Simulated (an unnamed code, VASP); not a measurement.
# InSb: VASP beside the unnamed code

File INCAR:

```
SYSTEM = InSb
PREC     = Accurate       ! precision mode
ENCUT    = 400            ! plane-wave cutoff, eV
EDIFF    = 1E-6           ! SCF threshold, eV
ISMEAR   = 0              ! smearing method
SIGMA    = 0.05           ! smearing width, eV
LREAL    = .FALSE.        ! projectors in reciprocal space
LASPH    = .TRUE.         ! aspherical terms in the spheres
NELM     = 120            ! most SCF steps
ALGO     = Normal         ! electronic algorithm
ISIF     = 2              ! what is computed and relaxed
LWAVE    = .FALSE.        ! write WAVECAR
LCHARG   = .FALSE.        ! write CHGCAR
LDIPOL   = .TRUE.       
IDIPOL   = 3            
DIPOL    = 0.5 0.5 0.390
GGA      = PE             ! functional
IVDW     = 12             ! dispersion correction
NBANDS   = 26             ! bands
GGA_COMPAT= .FALSE.      
NELMDL   = -8
```

KPOINTS

```
Automatic mesh
0
G
  6 6 1
  0 0 0
```

POSCAR

```
InSb
1.0
    4.6453219063      0.0000000000      0.0000000000
   -2.3226609532      4.0229667796      0.0000000000
    0.0000000000      0.0000000000     19.0491162848
In Sb
2 2
Direct
    0.3333333333      0.6666666667      0.2768925374
    0.0000000000      1.0000000000      0.5432859000
    0.6666666667      0.3333333333      0.2362314310
    0.3333333333      0.6666666667      0.5026247937
```

Input for the unnamed code:

```yaml
crystal:
  lattice:
    - [4.6453219063, 0.0, 0.0]
    - [-2.3226609532, 4.0229667796, 0.0]
    - [0.0, 0.0, 19.0491162848]
  atoms:
    - { symbol: In, position: [0.3333333333, 0.6666666667, 0.2768925374] }
    - { symbol: Sb, position: [0.6666666667, 0.3333333333, 0.236231431] }
    - { symbol: In, position: [0.0, 1.0, 0.5432859] }
    - { symbol: Sb, position: [0.3333333333, 0.6666666667, 0.5026247937] }
basis:
  ecutwfc: 420
kpoints:
  mp_grid: { grid: [6, 6, 1] }
hamiltonian:
  xc: pbe
  pseudopotentials: { kind: paw, paw: { folder: soft_1 } }
  dispersion: d3bj
scf:
  occupations: { method: gaussian, width: 0.05 }
output:
  forces: true
  eigenvalues: true
efield:
  axis: 3
  dipole_correction: true
  ramp_width: 0.04
```

Alike in both runs: task single point; functional PBE; dispersion D3(BJ); k mesh 6 × 6 × 1; occupations gaussian, width 0.05 eV; no spin polarisation.

```csv
,VASP,unnamed code
version,VASP 6.6.1,unnamed code
potentials or method,"VASP PAW PBE potentials, release 64 (In_d, Sb), cutoff 400 eV","scalar-relativistic, plane waves, PAW"
valence electrons in the cell,36,56
```

The unnamed code gave:

- gap on the k mesh at the Fermi level (eV): 0.08
- least direct gap on the mesh (eV): 0.08
- rms of the force components (eV/Å): 0.082

Q: What did VASP give for the same quantities?

A: gap on the k mesh at the Fermi level (eV): 0.07; least direct gap on the mesh (eV): 0.07; rms of the force components (eV/Å): 0.083.

VASP's potentials hold 36 valence electrons a cell and the unnamed code's 56, so a difference there can come from the potentials and not from the codes.

Neither program's run includes spin-orbit coupling.

How long it took:

- unnamed code: 4.5 s of wall time on 1 thread of an Intel Xeon Platinum 8559C (Emerald Rapids), started by `dft run input.yaml --threads 1 --pin off --max-ram 3072MiB --backend cpu --events-out ev --progress --plain --runs-dir out`.

Each time is that of a single run on a host shared with other jobs, which can slow it. A time includes anything else that the run computed. The unnamed code was a development build. These times show the scale of the cost.
